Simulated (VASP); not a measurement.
# NdW2 in VASP: single point with LDA

Aim: the single point of NdW2 with LDA.

Program: VASP 6.6.1. These are calculated values, not measurements. Logs are shortened: lines on timing, memory, paths and dates and some standing lists are left out, and cuts for length are marked.

## Step 1: The cell of the first run

The typed cell holds 3 atoms: a = 4.609 Å, b = 4.609 Å, c = 3.805 Å, α = 90.00°, β = 90.00°, γ = 60.00°.

## Step 2: Single point, LDA

INCAR

```
SYSTEM = NdW2
ALGO = Normal
EDIFF = 1E-6
ENCUT = 600
GGA = CA
GGA_COMPAT = .False.
ISIF = 2
ISMEAR = -1
LASPH = .True.
LCHARG = .True.
LELF = .True.
LMAXMIX = 6
LREAL = .False.
LVHAR = .True.
LWAVE = .False.
NBANDS = 28
NELM = 200
PREC = Accurate
SIGMA = 0.1
```

KPOINTS

```
Automatic mesh
0
Gamma
  5 5 5
  0 0 0.5
```

POSCAR

```
NdW2
1.0
    2.3045509600      3.9915945800      0.0000000000
   -2.3045509600      3.9915945800      0.0000000000
    0.0000000000      0.0000000000      3.8047026600
Nd W
1 2
Direct
    0.0000000000      0.0000000000      0.0000000000
    0.3333000000      0.3334000000      0.5000000000
    0.6666000000      0.6667000000      0.5000000000
```

Potentials or basis: VASP PAW PBE potentials, release 64 (Nd, W_sv).

On the command line:

```console
cat potpaw_PBE.64/Nd/POTCAR potpaw_PBE.64/W_sv/POTCAR > POTCAR
mpirun -np 1 vasp_std > vasp.out
```

OUTCAR:

```text
SYSTEM = NdW2
   EDIFF = 1E-6
   ENCUT = 600
   GGA = CA
   ISIF = 2
   ISMEAR = -1
   LASPH = .True.
   LREAL = .False.
   NELM = 200
   PREC = Accurate

 ion  position               nearest neighbor table
   1  0.000  0.000  0.000-   3 3.27   3 3.27   2 3.27   2 3.27   2 3.27   3 3.27   2 3.27   3 3.27
                             3 3.27   3 3.27   2 3.27   2 3.27
   2  0.333  0.333  0.500-   3 2.66   3 2.66   3 2.66   1 3.27   1 3.27   1 3.27   1 3.27   1 3.27
                             1 3.27
   3  0.667  0.667  0.500-   2 2.66   2 2.66   2 2.66   1 3.27   1 3.27   1 3.27   1 3.27   1 3.27
                             1 3.27

  LATTYP: Found a hexagonal cell.
 ALAT       =     4.6090977879
 C/A-ratio  =     0.8254766627

  Lattice vectors:

 A1 = (   2.3045509600,  -3.9915945800,   0.0000000000)
 A2 = (   2.3045509600,   3.9915945800,   0.0000000000)
 A3 = (   0.0000000000,   0.0000000000,   3.8047026600)

Analysis of symmetry for initial positions (statically):
=====================================================================
 Subroutine PRICEL returns:
 Original cell was already a primitive cell.

 Routine SETGRP: Setting up the symmetry group for a
 hexagonal supercell.

 Subroutine GETGRP returns: Found  4 space group operations
 (whereof  4 operations were pure point group operations)
 out of a pool of 24 trial point group operations.

The static configuration has the point symmetry C_2v.

Analysis of symmetry for dynamics (positions and initial velocities):
=====================================================================
 Subroutine PRICEL returns:
 Original cell was already a primitive cell.

 Routine SETGRP: Setting up the symmetry group for a
 hexagonal supercell.

 Subroutine GETGRP returns: Found  4 space group operations
 (whereof  4 operations were pure point group operations)
 out of a pool of 24 trial point group operations.

The dynamic configuration has the point symmetry C_2v.

 Subroutine INISYM returns: Found  4 space group operations
 (whereof  4 operations are pure point group operations),
 and found     1 'primitive' translations

----------------------------------------------------------------------------------------

                                     Primitive cell

  volume of cell :      69.9976

  direct lattice vectors                    reciprocal lattice vectors
     2.304550960  3.991594580  0.000000000     0.216962006  0.125263222  0.000000000
    -2.304550960  3.991594580  0.000000000    -0.216962006  0.125263222  0.000000000
[... 80 lines left out ...]
   ICHARG =      2    charge: 1-file 2-atom 10-const
   ISPIN  =      1    spin polarized calculation?
   LNONCOLLINEAR =      F non collinear calculations
   LSORBIT =      F    spin-orbit coupling
   LASPH  =      T    aspherical Exc in radial PAW
   ENCUT  =  600.0 eV  44.10 Ry    6.64 a.u.   9.21  9.21  7.60*2*pi/ulx,y,z
   NELM   =    200;   NELMIN=  2; NELMDL= -5     # of ELM steps
   EDIFF  = 0.1E-05   stopping-criterion for ELM
   LREAL  =      F    real-space projection
   EDIFFG = 0.1E-04   stopping-criterion for IOM
   NSW    =      0    number of steps for IOM
   IBRION =     -1    ionic relax: 0-MD 1-quasi-New 2-CG
   NFREE  =      0    steps in history (QN), initial steepest desc. (CG)
   ISIF   =      2    stress and relaxation
   ISYM   =      2    0-nonsym 1-usesym 2-fastsym
   POTIM  = 0.5000    time-step for ionic-motion
   TEBEG  =    0.0;   TEEND  =   0.0 temperature during run
   PSTRESS=    0.0 pullay stress
   NELECT =      42.0000    total number of electrons
   NUPDOWN=      -1.0000    fix difference up-down
   EMIN   =  10.00;   EMAX   =-10.00  energy-range for DOS
   EFERMI =   0.00;   METHOD = LEGACY
   ISMEAR =    -1;   SIGMA  =   0.10  broadening in eV -4-tet -1-fermi 0-gaus
   EFERMI_NEDOS =   21; number of points for ismear=-14 and -15
   IALGO  =     38    algorithm
   IMIX   =      4    mixing-type and parameters
     AMIX     =   0.40;   BMIX     =  1.00
     AMIX_MAG =   1.60;   BMIX_MAG =  1.00
  volume/ion in A,a.u.               =      23.33       157.46
  Fermi-wavevector in a.u.,A,eV,Ry     =   1.380798  2.609330 25.940905  1.906603
  Thomas-Fermi vector in A             =   2.505642
   LORBIT       =      0    0 simple, 1 ext, 2 COOP (PROOUT), +10 PAW based schemes
   GGA     = CA    functional components
   LHFCALC =     F    Hartree Fock is set to
   AEXX    =    0.0000 exact exchange contribution
   IVDW    =     0    specifies the selected vdW correction
   LEPSILON=     F    determine dielectric tensor
   LRPA    =     F    only Hartree local field effects (RPA)
 non-spin polarized calculation
  energy-cutoff  :      600.00
  volume of cell :       70.00
 maximum number of plane-waves:      2353
 NGX is ok and might be reduce to    40

 number of electron      42.0000000 magnetization

 Free energy of the ion-electron system (eV)
  ---------------------------------------------------
  ext. energy  EPLUGINS =         0.00000000
  ---------------------------------------------------
  free energy    TOTEN  =       -31.33361599 eV

  energy without entropy =      -30.74376151  energy(sigma->0) =      -31.03868875

 E-fermi :   6.4345     XC(G=0): -11.7628

 val. band max:        6.4327212713   @ k =   0.4000   0.2000   0.1000
 cond. band min:       6.4517928308   @ k =  -0.2000   0.2000   0.3000
 fundamental gap:      0.0190715595
 Fermi energy:         6.4345388671

 k-point     1 :       0.0000    0.0000    0.1000
  band No.  band energies     occupation
      1     -66.8753      2.00000
      2     -66.7467      2.00000
      3     -31.5800      2.00000
      4     -31.5795      2.00000
      5     -31.3920      2.00000
      6     -31.1982      2.00000
[... 733 lines left out ...]
     27       7.5124      0.00004
     28       7.6128      0.00002

 [... further k-points ...]
[... 5 lines left out ...]
  --------------------------------------------------------------------------------------
  -------------------------------------------------------------------------------------
  Total       -7.9601574     -7.9593419     -6.0894681      0.0000000      0.0000000      0.0000000
  in kB     -182.2001714   -182.1815041   -139.3819337      0.0000000      0.0000000      0.0000000
  external PRESSURE =    -167.9212031 kB  Pullay stress =       0.0000000 kB

 VOLUME and BASIS-vectors are now :
 -----------------------------------------------------------------------------
  energy-cutoff  :      600.00
  volume of cell :       70.00
      direct lattice vectors                 reciprocal lattice vectors
     2.304550960  3.991594580  0.000000000     0.216962006  0.125263222  0.000000000
    -2.304550960  3.991594580  0.000000000    -0.216962006  0.125263222  0.000000000
     0.000000000  0.000000000  3.804702660     0.000000000  0.000000000  0.262832628

 POSITION                                       TOTAL-FORCE (eV/Angst)
 -----------------------------------------------------------------------------------
      0.00000      0.00000      0.00000        -0.000588      0.000000      0.000000
     -0.00023      2.66120      1.90235         0.000294     -0.001719      0.000000
     -0.00023      5.32199      1.90235         0.000294      0.001719      0.000000
 -----------------------------------------------------------------------------------
    total drift:                                0.000018     -0.000000      0.000000

  FREE ENERGIE OF THE ION-ELECTRON SYSTEM (eV)
  ---------------------------------------------------
  free  energy   TOTEN  =       -31.3336159857 eV

  energy  without entropy=      -30.7437615075  energy(sigma->0) =      -31.03868875
```

It took 3.5 min on 1 thread of Intel Xeon 8481C, shared host; peak memory 0.23 GiB.

Results:

```yaml
Free_energy: -31.3336 eV
Pressure: -16.8 GPa
Band_gap_on_the_k_mesh: zero (bands 21 and 22 overlap by 0.10 eV)
```

Stress tensor (GPa, compression positive):
```
-18.22   0.00   0.00
  0.00 -18.22   0.00
  0.00   0.00 -13.94
```

Caveat: the cell stands under tension; the PAW data sets were made with another functional, which shifts forces and pressure a little; spin-orbit coupling is left out, which moves the levels of the heavy elements; semilocal functionals describe open f shells poorly, which spoils levels, moments and volumes. Spin polarisation is off, so any magnetic state and its effect on volume and gap are missing.
